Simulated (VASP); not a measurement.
# ZnCl3 (P6_3/m) in VASP: further runs

ZnCl3 is run at these levels: PBE; tasks: single point.

All numbers are computed with VASP 6.6.1; they aren't measurements. Logs are shortened: lines on timing, memory, paths and dates and some standing lists are left out, and cuts for length are marked.

**1. The cell of the first run**

The structure is hexagonal, space group P6_3/m (No. 176). The conventional cell has a = 9.871 Å, b = 9.871 Å, c = 2.929 Å, α = 90.00°, β = 90.00°, γ = 120.00°. Zn (site symmetry -6) has 6 Cl at 2.48 Å and 2 Zn at 2.93 Å within 3.3 Å. Within 3.3 Å of Cl (site symmetry m) lie 2 Zn at 2.48 Å and 2 Cl at 2.93 Å.

**2. Single point, PBE**

INCAR

```
PREC = Accurate
ENCUT = 520
EDIFF = 1E-6
ISMEAR = -1
SIGMA = 0.05
LREAL = False
LASPH = True
NELM = 80
ALGO = Normal
ISIF = 2
LWAVE = False
LCHARG = True
GGA = PE
LELF = True
LVHAR = True
NBANDS = 43
```

KPOINTS

```
regular mesh
0
Gamma
  3 3 9
```

POSCAR

```
ZnCl3
1.0
    9.8706465617      0.0000000000      0.0000000000
   -4.9353232809      8.5482306742      0.0000000000
    0.0000000000      0.0000000000      2.9288241377
Zn Cl
2 6
Direct
    0.6666666667      0.3333333333      0.7500000000
    0.3333333333      0.6666666667      0.2500000000
    0.1625209900      0.4434850000      0.7500000000
    0.8374790100      0.5565150000      0.2500000000
    0.4434850000      0.2809640100      0.2500000000
    0.2809640100      0.8374790100      0.7500000000
    0.5565150000      0.7190359900      0.7500000000
    0.7190359900      0.1625209900      0.2500000000
```

Potentials or basis: VASP PAW PBE potentials, release 64 (Zn, Cl).

The run is started by

```
$ cat potpaw_PBE.64/Zn/POTCAR potpaw_PBE.64/Cl/POTCAR > POTCAR
$ mpirun -np 1 vasp_std > vasp.out
```

OUTCAR:

```text
PREC = Accurate
   ENCUT = 520
   EDIFF = 1E-6
   ISMEAR = -1
   LREAL = False
   LASPH = True
   NELM = 80
   ISIF = 2
   GGA = PE

 ion  position               nearest neighbor table
   1  0.667  0.333  0.750-   8 2.48   8 2.48   4 2.48   4 2.48   5 2.48   5 2.48
   2  0.333  0.667  0.250-   6 2.48   6 2.48   3 2.48   3 2.48   7 2.48   7 2.48
   3  0.163  0.443  0.750-   2 2.48   2 2.48
   4  0.837  0.557  0.250-   1 2.48   1 2.48
   5  0.443  0.281  0.250-   1 2.48   1 2.48
   6  0.281  0.837  0.750-   2 2.48   2 2.48
   7  0.557  0.719  0.750-   2 2.48   2 2.48
   8  0.719  0.163  0.250-   1 2.48   1 2.48

  LATTYP: Found a hexagonal cell.
 ALAT       =     9.8706465617
 C/A-ratio  =     0.2967205967

  Lattice vectors:

 A1 = (   9.8706465617,   0.0000000000,   0.0000000000)
 A2 = (  -4.9353232809,   8.5482306742,   0.0000000000)
 A3 = (   0.0000000000,   0.0000000000,   2.9288241377)

Analysis of symmetry for initial positions (statically):
=====================================================================
 Subroutine PRICEL returns:
 Original cell was already a primitive cell.

 Routine SETGRP: Setting up the symmetry group for a
 hexagonal supercell.

 Subroutine GETGRP returns: Found 12 space group operations
 (whereof  6 operations were pure point group operations)
 out of a pool of 24 trial point group operations.

The static configuration has the point symmetry S_6 .
 The point group associated with its full space group is C_6h.

Analysis of symmetry for dynamics (positions and initial velocities):
=====================================================================
 Subroutine PRICEL returns:
 Original cell was already a primitive cell.

 Routine SETGRP: Setting up the symmetry group for a
 hexagonal supercell.

 Subroutine GETGRP returns: Found 12 space group operations
 (whereof  6 operations were pure point group operations)
 out of a pool of 24 trial point group operations.

The dynamic configuration has the point symmetry S_6 .
 The point group associated with its full space group is C_6h.

 Subroutine INISYM returns: Found 12 space group operations
 (whereof  6 operations are pure point group operations),
 and found     1 'primitive' translations

----------------------------------------------------------------------------------------

                                     Primitive cell

  volume of cell :     247.1241

  direct lattice vectors                    reciprocal lattice vectors
     9.870646562  0.000000000  0.000000000     0.101310486  0.058491636  0.000000000
    -4.935323281  8.548230674  0.000000000     0.000000000  0.116983273  0.000000000
     0.000000000  0.000000000  2.928824138     0.000000000  0.000000000  0.341433952

  length of vectors
     9.870646562  9.870646562  2.928824138     0.116983273  0.116983273  0.341433952

  position of ions in fractional coordinates (direct lattice)
     0.666666667  0.333333333  0.750000000
     0.333333333  0.666666667  0.250000000
     0.162520990  0.443485000  0.750000000
     0.837479010  0.556515000  0.250000000
     0.443485000  0.280964010  0.250000000
     0.280964010  0.837479010  0.750000000
     0.556515000  0.719035990  0.750000000
     0.719035990  0.162520990  0.250000000

  ion indices of the primitive-cell ions
   primitive index   ion index
                 1           1
                 2           2
                 3           3
                 4           4
                 5           5
                 6           6
                 7           7
                 8           8

----------------------------------------------------------------------------------------

 KPOINTS: regular mesh

Automatic generation of k-mesh.
 Grid dimensions read from file:
 generate k-points for:    3    3    9

 Generating k-lattice:

  Cartesian coordinates                     Fractional coordinates (reciprocal lattice)
     0.033770162  0.019497212  0.000000000     0.333333333  0.000000000  0.000000000
     0.000000000  0.038994424  0.000000000     0.000000000  0.333333333  0.000000000
     0.000000000  0.000000000  0.037937106     0.000000000  0.000000000  0.111111111

  Length of vectors
     0.038994424  0.038994424  0.037937106

  Shift w.r.t. Gamma in fractional coordinates (k-lattice)
     0.000000000  0.000000000  0.000000000

 Subroutine IBZKPT returns following result:
 ===========================================

 Found     15 irreducible k-points:

 Following reciprocal coordinates:
            Coordinates               Weight
  0.000000  0.000000  0.000000      1.000000
  0.333333 -0.000000  0.000000      6.000000
  0.333333  0.333333  0.000000      2.000000
  0.000000  0.000000  0.111111      2.000000
  0.333333 -0.000000  0.111111     12.000000
  0.333333  0.333333  0.111111      4.000000
  0.000000  0.000000  0.222222      2.000000
  0.333333 -0.000000  0.222222     12.000000
  0.333333  0.333333  0.222222      4.000000
  0.000000  0.000000  0.333333      2.000000
  0.333333 -0.000000  0.333333     12.000000
  0.333333  0.333333  0.333333      4.000000
  0.000000  0.000000  0.444444      2.000000
  0.333333 -0.000000  0.444444     12.000000
  0.333333  0.333333  0.444444      4.000000
   k-points           NKPTS =     15   k-points in BZ     NKDIM =     15   number of bands    NBANDS=     43
   number of dos      NEDOS =    301   number of ions     NIONS =      8
   total plane-waves  NPLWV = 153600
   dimension x,y,z NGX =    80 NGY =   80 NGZ =   24
   dimension x,y,z NGXF=   160 NGYF=  160 NGZF=   48
   ions per type =               2   6
   NGX,Y,Z   is equivalent  to a cutoff of  13.47, 13.47, 13.62 a.u.
   NGXF,Y,Z  is equivalent  to a cutoff of  26.95, 26.95, 27.25 a.u.
 SYSTEM =  unknown system
   PREC   = accura    normal or accurate (medium, high low for compatibility)
   ISTART =      0    job   : 0-new  1-cont  2-samecut
   ICHARG =      2    charge: 1-file 2-atom 10-const
   ISPIN  =      1    spin polarized calculation?
   LNONCOLLINEAR =      F non collinear calculations
   LSORBIT =      F    spin-orbit coupling
   LASPH  =      T    aspherical Exc in radial PAW
   ENCUT  =  520.0 eV  38.22 Ry    6.18 a.u.  18.35 18.35  5.45*2*pi/ulx,y,z
   NELM   =     80;   NELMIN=  2; NELMDL= -5     # of ELM steps
   EDIFF  = 0.1E-05   stopping-criterion for ELM
   LREAL  =      F    real-space projection
   EDIFFG = 0.1E-04   stopping-criterion for IOM
   NSW    =      0    number of steps for IOM
   IBRION =     -1    ionic relax: 0-MD 1-quasi-New 2-CG
   NFREE  =      0    steps in history (QN), initial steepest desc. (CG)
   ISIF   =      2    stress and relaxation
   ISYM   =      2    0-nonsym 1-usesym 2-fastsym
   POTIM  = 0.5000    time-step for ionic-motion
   TEBEG  =    0.0;   TEEND  =   0.0 temperature during run
   PSTRESS=    0.0 pullay stress
   NELECT =      66.0000    total number of electrons
   NUPDOWN=      -1.0000    fix difference up-down
   EMIN   =  10.00;   EMAX   =-10.00  energy-range for DOS
   EFERMI =   0.00;   METHOD = LEGACY
   ISMEAR =    -1;   SIGMA  =   0.05  broadening in eV -4-tet -1-fermi 0-gaus
   EFERMI_NEDOS =   21; number of points for ismear=-14 and -15
   IALGO  =     38    algorithm
   IMIX   =      4    mixing-type and parameters
     AMIX     =   0.40;   BMIX     =  1.00
     AMIX_MAG =   1.60;   BMIX_MAG =  1.00
  volume/ion in A,a.u.               =      30.89       208.46
  Fermi-wavevector in a.u.,A,eV,Ry     =   1.054268  1.992278 15.122623  1.111481
  Thomas-Fermi vector in A             =   2.189422
   LORBIT       =      0    0 simple, 1 ext, 2 COOP (PROOUT), +10 PAW based schemes
   GGA     = PE    functional components
[... 5 lines left out ...]
 non-spin polarized calculation
  energy-cutoff  :      520.00
  volume of cell :      247.12
 maximum number of plane-waves:      6731
 NGX is ok and might be reduce to    80

 number of electron      66.0000005 magnetization

 Free energy of the ion-electron system (eV)
  ---------------------------------------------------
  ext. energy  EPLUGINS =         0.00000000
  ---------------------------------------------------
  free energy    TOTEN  =       -17.42685338 eV

  energy without entropy =      -17.36609503  energy(sigma->0) =      -17.39647420

 E-fermi :  -1.6565     XC(G=0):  -7.1963

 val. band max:       -1.6598184842   @ k =   0.3333   0.3333   0.1111
 cond. band min:      -1.4978086249   @ k =   0.0000   0.0000   0.0000
 fundamental gap:      0.1620098592
 Fermi energy:        -1.6565046375

 k-point     1 :       0.0000    0.0000    0.0000
  band No.  band energies     occupation
      1     -16.2922      2.00000
      2     -16.1722      2.00000
      3     -15.7805      2.00000
      4     -15.7805      2.00000
      5     -15.7802      2.00000
      6     -15.7802      2.00000
[... 35 lines left out ...]
     42       6.6624      0.00000
     43       7.9816      0.00000

 k-point     2 :       0.3333   -0.0000    0.0000
  band No.  band energies     occupation
      1     -16.2690      2.00000
      2     -16.2002      2.00000
      3     -15.8033      2.00000
      4     -15.8011      2.00000
      5     -15.7569      2.00000
      6     -15.7553      2.00000
[... 35 lines left out ...]
     42       6.8712      0.00000
     43       7.6593      0.00000

 k-point     3 :       0.3333    0.3333    0.0000
  band No.  band energies     occupation
      1     -16.2357      2.00000
      2     -16.2357      2.00000
      3     -15.8203      2.00000
      4     -15.7769      2.00000
      5     -15.7769      2.00000
      6     -15.7401      2.00000
[... 35 lines left out ...]
     42       7.2425      0.00000
     43       7.2497      0.00000

 k-point     4 :       0.0000    0.0000    0.1111
  band No.  band energies     occupation
      1     -16.1791      2.00000
      2     -16.0629      2.00000
      3     -15.6846      2.00000
      4     -15.6846      2.00000
      5     -15.6843      2.00000
      6     -15.6843      2.00000
[... 449 lines left out ...]
     42       5.9034      0.00000
     43       8.2415      0.00000

 k-point    14 :       0.3333   -0.0000    0.4444
  band No.  band energies     occupation
      1     -15.1370      2.00000
      2     -15.1203      2.00000
      3     -14.8594      2.00000
      4     -14.8593      2.00000
      5     -14.8490      2.00000
      6     -14.8490      2.00000
[... 35 lines left out ...]
     42       5.9376      0.00000
     43       7.7999      0.00000

 k-point    15 :       0.3333    0.3333    0.4444
  band No.  band energies     occupation
      1     -15.1287      2.00000
      2     -15.1287      2.00000
      3     -14.8633      2.00000
      4     -14.8540      2.00000
      5     -14.8540      2.00000
      6     -14.8453      2.00000
[... 35 lines left out ...]
     42       5.9254      0.00000
     43       7.7618      0.00000

------------------------ aborting loop because EDIFF is reached ----------------------------------------

  FORCE on cell =-STRESS in cart. coord.  units (eV):
  Direction    XX          YY          ZZ          XY          YZ          ZX
  --------------------------------------------------------------------------------------
  -------------------------------------------------------------------------------------
  Total       -0.5454312     -0.5454312      0.8785254      0.0000000      0.0000000      0.0000000
  in kB       -3.5361888     -3.5361888      5.6957350      0.0000001      0.0000000      0.0000000
  external PRESSURE =      -0.4588808 kB  Pullay stress =       0.0000000 kB

 VOLUME and BASIS-vectors are now :
 -----------------------------------------------------------------------------
  energy-cutoff  :      520.00
  volume of cell :      247.12
      direct lattice vectors                 reciprocal lattice vectors
     9.870646562  0.000000000  0.000000000     0.101310486  0.058491636  0.000000000
    -4.935323281  8.548230674  0.000000000     0.000000000  0.116983273  0.000000000
     0.000000000  0.000000000  2.928824138     0.000000000  0.000000000  0.341433952

 POSITION                                       TOTAL-FORCE (eV/Angst)
 -----------------------------------------------------------------------------------
      4.93532      2.84941      2.19662        -0.000000      0.000000      0.000000
     -0.00000      5.69882      0.73221        -0.000000      0.000000      0.000000
     -0.58455      3.79101      2.19662         0.054736      0.138206      0.000000
      5.51988      4.75722      0.73221        -0.054736     -0.138206      0.000000
      2.99084      2.40175      0.73221         0.147058      0.021700     -0.000000
     -1.35993      7.15896      2.19662         0.092322     -0.116505     -0.000000
      1.94449      6.14649      2.19662        -0.147058     -0.021700     -0.000000
      6.29526      1.38927      0.73221        -0.092322      0.116505     -0.000000
 -----------------------------------------------------------------------------------
    total drift:                               -0.000001      0.000001     -0.000000

  FREE ENERGIE OF THE ION-ELECTRON SYSTEM (eV)
  ---------------------------------------------------
  free  energy   TOTEN  =       -17.4268533765 eV

  energy  without entropy=      -17.3660950321  energy(sigma->0) =      -17.39647420
```

Run time: 2.3 min. Hardware: 1 thread of AMD EPYC 9R45 (Zen 5), shared host; peak memory 0.39 GiB.

What came out:

```
Free energy            : -17.4269 eV
Pressure               : 0.0 GPa
Largest force          : 0.149 eV/Å
Band gap on the k mesh : zero (bands 33 and 34 overlap by 1.52 eV)
```

Forces on the atoms (eV/Å):
```
Zn   0.000  0.000  0.000
Zn   0.000  0.000  0.000
Cl   0.055  0.138  0.000
Cl  -0.055 -0.138  0.000
Cl   0.147  0.022  0.000
Cl   0.092 -0.117  0.000
Cl  -0.147 -0.022  0.000
Cl  -0.092  0.117  0.000
```

(Part 1 of 2 ends here.)

The gap in the log of VASP goes by the Fermi energy; the results here count the filled bands.